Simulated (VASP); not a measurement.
# EuIn4Ge2Ir (a cell with a defect) in VASP: single point with PBE

Aim: the single point of EuIn4Ge2Ir (a cell with a defect) with PBE.

Program: VASP 6.6.1. These are calculated values, not measurements. Logs are shortened: lines on timing, memory, paths and dates and some standing lists are left out, and cuts for length are marked.

**1. The cell of the first run**

The cell holds a defect, 8 atoms: a = 4.684 Å, b = 4.743 Å, c = 9.372 Å, α = 90.81°, β = 90.18°, γ = 90.11°.

**2. Single point, PBE, collinear spin**

File INCAR:

```
SYSTEM = EuIn4Ge2Ir
  PREC = Accurate
  ENCUT = 520
  EDIFF = 1E-7
  ISMEAR = -1
  SIGMA = 0.1369
  LREAL = .FALSE.
  LASPH = .TRUE.
  NELM = 150
  ALGO = Normal
  ISIF = 2
  LWAVE = .FALSE.
  LCHARG = .FALSE.
  ISPIN = 2
  MAGMOM = 7.55 -0.02 -0.01 -0.01 0 0 0 -0.01
  LORBIT = 11
  LMAXMIX = 6
  GGA = PE
  NBANDS = 67
```

File KPOINTS:

```
Automatic mesh
0
Gamma
  4 4 2
  0.5 0 0
```

File POSCAR:

```
EuIn4Ge2Ir
1.0
    4.6835410000     -0.0046210000     -0.0072310000
   -0.0046210000      4.7424620000     -0.0335510000
   -0.0142570000     -0.0661500000      9.3718940000
Eu Ir In Ge
1 1 4 2
Direct
    0.9839100000      0.0043130000      0.4947320000
    0.0037790000      0.9934970000      0.0007450000
    0.9949910000      0.4910120000      0.1714660000
    0.5080750000      0.9910020000      0.1694540000
    0.4827740000      0.0047250000      0.8367770000
    0.5040640000      0.5029060000      0.3570370000
    0.9854550000      0.4929090000      0.8262480000
    0.4941480000      0.4931180000      0.6424880000
```

Potentials or basis: VASP PAW PBE potentials, release 64 (Eu, Ir, In_d, Ge_d).

The run is started by

```
$ cat potpaw_PBE.64/Eu/POTCAR potpaw_PBE.64/Ir/POTCAR potpaw_PBE.64/In_d/POTCAR potpaw_PBE.64/Ge_d/POTCAR > POTCAR
$ mpirun -np 1 vasp_std > vasp.out
```

OUTCAR:

```text
SYSTEM = EuIn4Ge2Ir
   PREC = Accurate
   ENCUT = 520
   EDIFF = 1E-7
   ISMEAR = -1
   LREAL = .FALSE.
   LASPH = .TRUE.
   NELM = 150
   ISIF = 2
   ISPIN = 2
   LORBIT = 11
   GGA = PE

 ion  position               nearest neighbor table
   1  0.984  0.004  0.495-   6 3.50   6 3.52   6 3.63   6 3.64   4 3.77
   2  0.004  0.993  0.001-   5 2.72   4 2.81   3 2.83   4 2.84   7 2.86   5 2.88   3 2.89   7 2.90

   3  0.995  0.491  0.171-   2 2.83   6 2.89   2 2.89   6 2.95   7 3.24   4 3.29   4 3.29   4 3.37
                             4 3.38
   4  0.508  0.991  0.169-   2 2.81   2 2.84   6 2.93   6 2.98   5 3.12   3 3.29   3 3.29   3 3.37
                             3 3.38   1 3.77
   5  0.483  0.005  0.837-   2 2.72   2 2.88   8 2.97   8 3.01   4 3.12   7 3.29   7 3.30   7 3.36
                             7 3.39
   6  0.504  0.503  0.357-   8 2.68   3 2.89   4 2.93   3 2.95   4 2.98   1 3.50   1 3.52   1 3.63
                             1 3.64
   7  0.985  0.493  0.826-   2 2.86   8 2.87   2 2.90   3 3.24   5 3.29   5 3.30   5 3.36   5 3.39

   8  0.494  0.493  0.642-   6 2.68   7 2.87   5 2.97   5 3.01

  LATTYP: Found a triclinic cell.
 ALAT       =     6.6589107877
 B/A-ratio  =     0.7033505946
 C/A-ratio  =     1.5863542457
 COS(alpha) =     0.0018377427
 COS(beta)  =     0.3299811390
 COS(gamma) =     0.7019617310

  Lattice vectors:

 A1 = (   4.6789200000,   4.7378410000,  -0.0407820000)
 A2 = (   4.6835410000,  -0.0046210000,  -0.0072310000)
 A3 = (   0.0096360000,   4.8086120000,  -9.4054450000)

Analysis of symmetry for initial positions (statically):
=====================================================================
 Subroutine PRICEL returns:
 Original cell was already a primitive cell.

 Routine SETGRP: Setting up the symmetry group for a
 triclinic supercell.

 Subroutine GETGRP returns: Found  1 space group operations
 (whereof  1 operations were pure point group operations)
 out of a pool of  2 trial point group operations.

The static configuration has the point symmetry C_1 .

Analysis of symmetry for dynamics (positions and initial velocities):
=====================================================================
 Subroutine PRICEL returns:
 Original cell was already a primitive cell.

 Routine SETGRP: Setting up the symmetry group for a
 triclinic supercell.

 Subroutine GETGRP returns: Found  1 space group operations
 (whereof  1 operations were pure point group operations)
 out of a pool of  2 trial point group operations.

The dynamic configuration has the point symmetry C_1 .

Analysis of structural, dynamic, and magnetic symmetry:
=====================================================================
 Subroutine PRICEL returns:
 Original cell was already a primitive cell.

 Routine SETGRP: Setting up the symmetry group for a
 triclinic supercell.

 Subroutine GETGRP returns: Found  1 space group operations
 (whereof  1 operations were pure point group operations)
 out of a pool of  2 trial point group operations.

The overall configuration has the point symmetry C_1 .

 Subroutine INISYM returns: Found  1 space group operations
 (whereof  1 operations are pure point group operations),
 and found     1 'primitive' translations

----------------------------------------------------------------------------------------

                                     Primitive cell

  volume of cell :     208.1529

  direct lattice vectors                    reciprocal lattice vectors
     4.683541000 -0.004621000 -0.007231000     0.213514375  0.000210354  0.000326294
    -0.004621000  4.742462000 -0.033551000     0.000210354  0.210871678  0.001488724
    -0.014257000 -0.066150000  9.371894000     0.000165493  0.000755074  0.106707599

  length of vectors
     4.683548862  4.742582930  9.372138296     0.213514728  0.210877038  0.106710399

  position of ions in fractional coordinates (direct lattice)
     0.983910000  0.004313000  0.494732000
[... 65 lines left out ...]
   total plane-waves  NPLWV =  90720
   dimension x,y,z NGX =    36 NGY =   36 NGZ =   70
   dimension x,y,z NGXF=    72 NGYF=   72 NGZF=  140
   ions per type =               1   1   4   2
   NGX,Y,Z   is equivalent  to a cutoff of  12.78, 12.62, 12.42 a.u.
   NGXF,Y,Z  is equivalent  to a cutoff of  25.56, 25.24, 24.83 a.u.
 SYSTEM =  EuIn4Ge2Ir
   PREC   = accura    normal or accurate (medium, high low for compatibility)
   ISTART =      0    job   : 0-new  1-cont  2-samecut
   ICHARG =      2    charge: 1-file 2-atom 10-const
   ISPIN  =      2    spin polarized calculation?
   LNONCOLLINEAR =      F non collinear calculations
   LSORBIT =      F    spin-orbit coupling
   LASPH  =      T    aspherical Exc in radial PAW
   ENCUT  =  520.0 eV  38.22 Ry    6.18 a.u.   8.71  8.82 17.43*2*pi/ulx,y,z
   NELM   =    150;   NELMIN=  2; NELMDL= -5     # of ELM steps
   EDIFF  = 0.1E-06   stopping-criterion for ELM
   LREAL  =      F    real-space projection
   EDIFFG = 0.1E-05   stopping-criterion for IOM
   NSW    =      0    number of steps for IOM
   IBRION =     -1    ionic relax: 0-MD 1-quasi-New 2-CG
   NFREE  =      0    steps in history (QN), initial steepest desc. (CG)
   ISIF   =      2    stress and relaxation
   ISYM   =      2    0-nonsym 1-usesym 2-fastsym
   POTIM  = 0.5000    time-step for ionic-motion
   TEBEG  =    0.0;   TEEND  =   0.0 temperature during run
   PSTRESS=    0.0 pullay stress
   NELECT =     106.0000    total number of electrons
   NUPDOWN=      -1.0000    fix difference up-down
   EMIN   =  10.00;   EMAX   =-10.00  energy-range for DOS
   EFERMI =   0.00;   METHOD = LEGACY
   ISMEAR =    -1;   SIGMA  =   0.14  broadening in eV -4-tet -1-fermi 0-gaus
   EFERMI_NEDOS =   21; number of points for ismear=-14 and -15
   IALGO  =     38    algorithm
   IMIX   =      4    mixing-type and parameters
     AMIX     =   0.40;   BMIX     =  1.00
     AMIX_MAG =   1.60;   BMIX_MAG =  1.00
  volume/ion in A,a.u.               =      26.02       175.59
  Fermi-wavevector in a.u.,A,eV,Ry     =   1.307322  2.470481 23.253600  1.709091
  Thomas-Fermi vector in A             =   2.438065
   LORBIT       =     11    0 simple, 1 ext, 2 COOP (PROOUT), +10 PAW based schemes
   GGA     = PE    functional components
   LHFCALC =     F    Hartree Fock is set to
   AEXX    =    0.0000 exact exchange contribution
   IVDW    =     0    specifies the selected vdW correction
   LEPSILON=     F    determine dielectric tensor
   LRPA    =     F    only Hartree local field effects (RPA)
 spin polarized calculation
  energy-cutoff  :      520.00
  volume of cell :      208.15
 maximum number of plane-waves:      5626
   NGX = 17   NGY = 17   NGZ = 35

 number of electron     105.9999997 magnetization       6.9285446

 Free energy of the ion-electron system (eV)
  ---------------------------------------------------
  ext. energy  EPLUGINS =         0.00000000
  ---------------------------------------------------
  free energy    TOTEN  =       -40.84435352 eV

  energy without entropy =      -40.55267341  energy(sigma->0) =      -40.69851347

 E-fermi :   5.7879     XC(G=0): -10.1187

 val. band max:        5.7727599153   @ k =   0.3750   0.0000   0.5000
 cond. band min:       5.8483563525   @ k =   0.3750   0.0000   0.0000
 fundamental gap:      0.0755964372
 Fermi energy:         5.7879298877

 spin component 1

 k-point     1 :       0.1250    0.0000    0.0000
  band No.  band energies     occupation
      1     -36.1011      1.00000
      2     -18.9314      1.00000
      3     -18.9234      1.00000
      4     -18.9000      1.00000
      5     -18.8621      1.00000
      6     -18.8589      1.00000
[... 1077 lines left out ...]
     64       8.9597      0.00000
     65       9.3074      0.00000
 Fermi energy:         5.7879298877

 spin component 2

 k-point     1 :       0.1250    0.0000    0.0000
  band No.  band energies     occupation
      1     -32.9978      1.00000
      2     -18.9312      1.00000
      3     -18.9238      1.00000
      4     -18.8999      1.00000
      5     -18.8626      1.00000
      6     -18.8596      1.00000
[... 1077 lines left out ...]
     64       9.9659      0.00000
     65      10.1316      0.00000
 [bands above 65 left out]

------------------------ aborting loop because EDIFF is reached ----------------------------------------

  FORCE on cell =-STRESS in cart. coord.  units (eV):
  Direction    XX          YY          ZZ          XY          YZ          ZX
  --------------------------------------------------------------------------------------
  -------------------------------------------------------------------------------------
  Total       -3.8905406     -6.0456801     -5.3457489      0.0409822     -0.0460583     -0.7005804
  in kB      -29.9459510    -46.5343150    -41.1468614      0.3154445     -0.3545163     -5.3924505
  external PRESSURE =     -39.2090425 kB  Pullay stress =       0.0000000 kB

 VOLUME and BASIS-vectors are now :
 -----------------------------------------------------------------------------
  energy-cutoff  :      520.00
  volume of cell :      208.15
      direct lattice vectors                 reciprocal lattice vectors
     4.683541000 -0.004621000 -0.007231000     0.213514375  0.000210354  0.000326294
    -0.004621000  4.742462000 -0.033551000     0.000210354  0.210871678  0.001488724
    -0.014257000 -0.066150000  9.371894000     0.000165493  0.000755074  0.106707599

 POSITION                                       TOTAL-FORCE (eV/Angst)
 -----------------------------------------------------------------------------------
      4.60111     -0.01682      4.62932         0.129008      0.019817      0.261800
      0.01310      4.71156     -0.02638        -0.369973     -0.097635     -0.605512
      4.65537      2.31267      1.58329         0.261541      0.078757     -0.815255
      2.37259      4.68623      1.55118        -0.184008      0.069217     -0.470367
      2.24914     -0.03518      7.83854         0.328384     -0.106419     -0.147735
      2.35339      2.35907      3.32560        -0.238248     -0.078729      0.584959
      4.60136      2.27839      7.71985         0.116214      0.076762      0.606418
      2.30292      2.29381      6.00121        -0.042918      0.038230      0.585692
 -----------------------------------------------------------------------------------
    total drift:                                0.000223     -0.001194     -0.001456

  FREE ENERGIE OF THE ION-ELECTRON SYSTEM (eV)
  ---------------------------------------------------
  free  energy   TOTEN  =       -40.8443535200 eV

  energy  without entropy=      -40.5526734114  energy(sigma->0) =      -40.69851347

 total charge

# of ion       s       p       d       f       tot
--------------------------------------------------
    1        2.029   5.730   0.259   6.675  14.692
    2        0.596   0.386   7.126   0.000   8.108
    3        0.872   0.651   9.868   0.000  11.391
    4        0.883   0.651   9.870   0.000  11.403
    5        0.897   0.574   9.876   0.000  11.348
    6        0.908   0.773   9.842   0.000  11.523
    7        1.235   0.867  10.001   0.000  12.103
    8        1.184   1.063   9.987   0.000  12.234
--------------------------------------------------
tot          8.604  10.695  66.828   6.675  92.802

 magnetization (x)

# of ion       s       p       d       f       tot
--------------------------------------------------
    1       -0.012  -0.116   0.068   6.660   6.599
    2       -0.002  -0.003  -0.014   0.000  -0.018
    3       -0.004  -0.006   0.000   0.000  -0.009
    4       -0.004  -0.004   0.000   0.000  -0.007
    5       -0.000  -0.002  -0.000   0.000  -0.002
    6       -0.005  -0.001   0.001   0.000  -0.005
    7        0.002  -0.005  -0.000   0.000  -0.003
    8       -0.000  -0.012   0.001   0.000  -0.011
--------------------------------------------------
tot         -0.026  -0.147   0.057   6.660   6.544
```

Wall time 8.3 min (1 thread of Intel Xeon 6975P-C (Granite Rapids), shared host); peak memory 0.61 GiB.

What came out:

```yaml
Free_energy: -40.8444 eV
Pressure: -3.9 GPa
Largest_force: 0.860 eV/Å
Net_moment: 6.93 μB per cell
Site_moments: Eu +6.60; Ir -0.02; In -0.01, -0.00; Ge -0.00, -0.01 μB
Valence_electrons_inside_the_program's_atomic_spheres: Eu 14.69; Ir 8.11; In 11.39, 11.40, 11.35, 11.52; Ge 12.10, 12.23
```

Forces on the atoms (eV/Å):
```
Eu   0.129  0.020  0.262
Ir  -0.370 -0.098 -0.606
In   0.262  0.079 -0.815
In  -0.184  0.069 -0.470
In   0.328 -0.106 -0.148
In  -0.238 -0.079  0.585
Ge   0.116  0.077  0.606
Ge  -0.043  0.038  0.586
```

Levels at points of the mesh, in eV from the Fermi level:
Spin up:
| k point | band 55 | band 56 | band 57 | band 58 | band 59 | band 60 |
| --- | --- | --- | --- | --- | --- | --- |
| (0.12, 0.00, 0.00) | -0.52 | -0.23 | -0.14 | 0.35 | 0.70 | 1.22 |
Spin down:
```csv
k point,band 48,band 49,band 50,band 51,band 52,band 53
"(0.12, 0.00, 0.00)",-0.63,-0.17,-0.03,0.41,0.72,1.37
```

Caveat: spin-orbit coupling is left out, which moves the levels of the heavy elements; without U or exact exchange the f levels are misplaced, which can close gaps and shift moments and volumes.
